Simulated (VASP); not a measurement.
Sn3F2, 5 atoms in the cell. Symmetry: P-6m2, No. 187, hexagonal system. Conventional cell: a = 3.796 Å, b = 3.796 Å, c = 9.813 Å, α = 90.00°, β = 90.00°, γ = 120.00°. Within 3.2 Å of Sn (site symmetry 3m) lie 3 F at 2.44 Å and 3 Sn at 3.19 Å. Within 4.2 Å of Sn (site symmetry -6m2) lie 12 Sn at 3.19 to 3.80 Å and 6 F at 4.03 Å. Within 3.2 Å of F (site symmetry 3m) lie 3 Sn at 2.44 Å and 1 F at 3.06 Å. The cell was generated, and may not be a known phase.

- Program: VASP 6.6.1
- Task: single point
- Functional: PBE
- Potentials or basis: VASP PAW PBE potentials, release 64 (Sn_d, F)
- Cutoff: 600 eV
- k mesh: 4 × 4 × 2
- Occupations: gaussian, width 0.2 eV
- Spin: no spin polarisation
- Dipole correction: no
- Further INCAR settings: ALGO = Normal; EDIFF = 1e-06; NBANDS = 36

Potentials or basis: VASP PAW PBE potentials, release 64 (Sn_d, F).

Launch:

```sh
$ cat potpaw_PBE.64/Sn_d/POTCAR potpaw_PBE.64/F/POTCAR > POTCAR
$ mpirun -np 1 vasp_std > vasp.out
```

Hardware: 1 thread of Intel Xeon 8481C, on a shared host.

**Question.** How long does it take, and how much memory?

**Answer.** Run time: 60 s on 1 thread of Intel Xeon 8481C (shared host), peak memory 0.26 GiB. Counts: scf iterations 15, k points 8.
